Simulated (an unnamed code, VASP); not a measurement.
## Hg in VASP and in the unnamed code

INCAR

```
ALGO = Normal
EDIFF = 1E-6
ENCUT = 550
GGA = PE
GGA_COMPAT = F
ISIF = 2
ISMEAR = -1
LASPH = T
LCHARG = F
LREAL = F
LWAVE = F
NBANDS = 37
NELM = 120
PREC = Accurate
SIGMA = 0.05
```

File KPOINTS:

```
k-points
0
Gamma
  7 7 7
```

File POSCAR:

```
Hg
1.0
    4.5400000000      0.0000000000      0.0000000000
   -2.2700000000      3.9317553332      0.0000000000
    0.0000000000      0.0000000000      3.8700000000
Hg
3
Direct
    0.6642340000      0.3414550000      0.5016710000
   -0.0077680000     -0.0076740000      0.0156180000
    0.3385320000      0.6656200000      0.4940600000
```

input.yaml

```yaml
crystal:
  lattice:
    - [4.54, 0.0, 0.0]
    - [-2.27, 3.9317553332, 0.0]
    - [0.0, 0.0, 3.87]
  atoms:
    - { symbol: Hg, position: [0.664234, 0.341455, 0.501671] }
    - { symbol: Hg, position: [-0.007768, -0.007674, 0.015618] }
    - { symbol: Hg, position: [0.338532, 0.66562, 0.49406] }
hamiltonian:
  xc: pbe
  pseudopotentials: { kind: paw }
kpoints:
  mp_grid: { grid: [7, 7, 7] }
scf:
  occupations: { method: fermi_dirac, width: 0.05 }
output:
  forces: true
  stress: true
  eigenvalues: true
  write_density: true
  write_potential: true
  elf: true
  volumetric_format: npy
```

Change from the starting cell: atoms moved at random, drawn with an rms of 0.05 Å.

Alike in both runs: task single point; functional PBE; k mesh 7 × 7 × 7; occupations fermi-dirac, width 0.05 eV; no spin polarisation.

|  | VASP | unnamed code |
| --- | --- | --- |
| version | VASP 6.6.1 | unnamed code |
| potentials or method | VASP PAW PBE potentials, release 64 (Hg_sv_GW) | unnamed-code PAW |
| plane-wave cutoff (eV) | 550 | 420 |
| valence electrons in the cell | 60 | 60 |

|  | VASP | unnamed code | unnamed code less VASP |
| --- | --- | --- | --- |
| gap on the k mesh at the Fermi level (eV) | none | none | - |
| pressure (GPa) | 12.8 | 13.0 | +0.22 |
| traceless stress, the component that is largest in VASP (GPa) | -9.07 | -9.00 | +0.068 |
| rms of the force components (eV/Å) | 0.399 | 0.396 | -0.0034 |

Atom by atom the forces differ by 0.003 eV/Å (rms over components). A gap of «none» marks a metal or a gap that the smearing closes. With one functional, cell and mesh, what is left measures potentials, basis and numerics.

Neither program's run includes spin-orbit coupling.

Cost of the runs:

|  | VASP | unnamed code |
| --- | --- | --- |
| wall time | not given | 27 s |
| run on | 1 core | 2 threads |
| processor | Intel Xeon Platinum 8375C (Ice Lake) | Intel Xeon at 2.7 GHz |
| launch command | `mpirun -np 1 vasp_std > vasp.out` | `dft run input.yaml --threads 2 --pin off --max-ram 5120MiB --backend cpu --events-out ev --progress --plain --runs-dir out` |

Each time is that of a single run on a shared host, so it is rough. A run may also have computed things that aren't shown. The unnamed code was a development build. These times show the scale of the cost.
